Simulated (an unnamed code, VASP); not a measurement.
# Two plane-wave programs on ZnO5

File INCAR:

```
SYSTEM = ZnO5
PREC = Accurate ; ENCUT = 520
EDIFF = 1E-6 ; ISMEAR = 0
SIGMA = 0.1 ; LREAL = .False.
LASPH = .True. ; NELM = 150
ALGO = Fast ; ISIF = 2
LWAVE = .False. ; LCHARG = .True.
ISPIN = 2 ; MAGMOM = 0 1 1 1 1 1
LORBIT = 11 ; GGA = PE
LELF = .True. ; LVHAR = .True.
NBANDS = 34
```

The input KPOINTS:

```
regular mesh
0
Gamma
  6 6 6
  0 0 0
```

The input POSCAR:

```
ZnO5
1.0
    0.0000000000      3.0427182000      3.0427182000
    3.0427182000      0.0000000000      3.0427182000
    3.0427182000      3.0427182000      0.0000000000
Zn O
1 5
Direct
    0.0000000000      0.0000000000      0.0000000000
    0.7500000000      0.7500000000      0.7500000000
    0.3759736600      0.3759736600      0.8720790100
    0.3759736600      0.8720790100      0.3759736600
    0.3759736600      0.3759736600      0.3759736600
    0.8720790100      0.3759736600      0.3759736600
```

Input for the unnamed code:

```yaml
crystal:
  lattice:
    - [0.0, 3.0427182, 3.0427182]
    - [3.0427182, 0.0, 3.0427182]
    - [3.0427182, 3.0427182, 0.0]
  atoms:
    - { symbol: Zn, position: [0.0, 0.0, 0.0] }
    - { symbol: O, position: [0.75, 0.75, 0.75], spin: 1.0 }
    - { symbol: O, position: [0.37597366, 0.37597366, 0.87207901], spin: 1.0 }
    - { symbol: O, position: [0.37597366, 0.87207901, 0.37597366], spin: 1.0 }
    - { symbol: O, position: [0.37597366, 0.37597366, 0.37597366], spin: 1.0 }
    - { symbol: O, position: [0.87207901, 0.37597366, 0.37597366], spin: 1.0 }
basis:
  ecutwfc: 420
kpoints:
  mp_grid: { grid: [6, 6, 6] }
hamiltonian:
  xc: pbe
scf:
  occupations: { method: gaussian, width: 0.1 }
  lower_state_search: "off"
output:
  forces: true
  stress: true
  eigenvalues: true
  populations: true
magnetization:
  spin_polarized: true
```

Change from the starting cell: species swapped into the ErCu5 type (F-43m, No. 216).

Alike in both runs: task single point; functional PBE; k mesh 6 × 6 × 6; occupations gaussian, width 0.1 eV; collinear spin.

|  | VASP | unnamed code |
| --- | --- | --- |
| version | VASP 6.6.1 | unnamed code |
| potentials or method | VASP PAW PBE potentials, release 64 (Zn, O) | scalar-relativistic, plane waves, PAW |
| plane-wave cutoff (eV) | 520 | 420 |
| valence electrons in the cell | 42 | 42 |

The unnamed code gave:

- gap on the k mesh at the Fermi level (eV): none
- pressure (GPa): -1.2
- rms of the force components (eV/Å): 0.037
- net moment per atom (μB): 0.62
- size of the moment on the site where the two differ most (μB): 1.48

Question: Which values does VASP return?

Answer: gap on the k mesh at the Fermi level (eV): none; pressure (GPa): -1.3; rms of the force components (eV/Å): 0.036; net moment per atom (μB): 0.62; size of the moment on the site where the two differ most (μB): 1.28.

Site moments also hang on the region over which each program counts them. Atom by atom the forces differ by 0.002 eV/Å (rms over components). A gap of «none» marks a metal or a gap that the smearing closes. With one functional, cell and mesh, what is left measures potentials, basis and numerics.

How long it took:

- unnamed code: 19 s of wall time on 1 thread of an Arm Neoverse N1, started by `dft run input.yaml --threads 1 --pin off --max-ram 2560MiB --backend cpu --events-out ev --progress --plain --runs-dir out`.

Each time is that of a single run on a host shared with other jobs, which can slow it. A time includes anything else that the run computed. The unnamed code was a development build. These times show the scale of the cost.
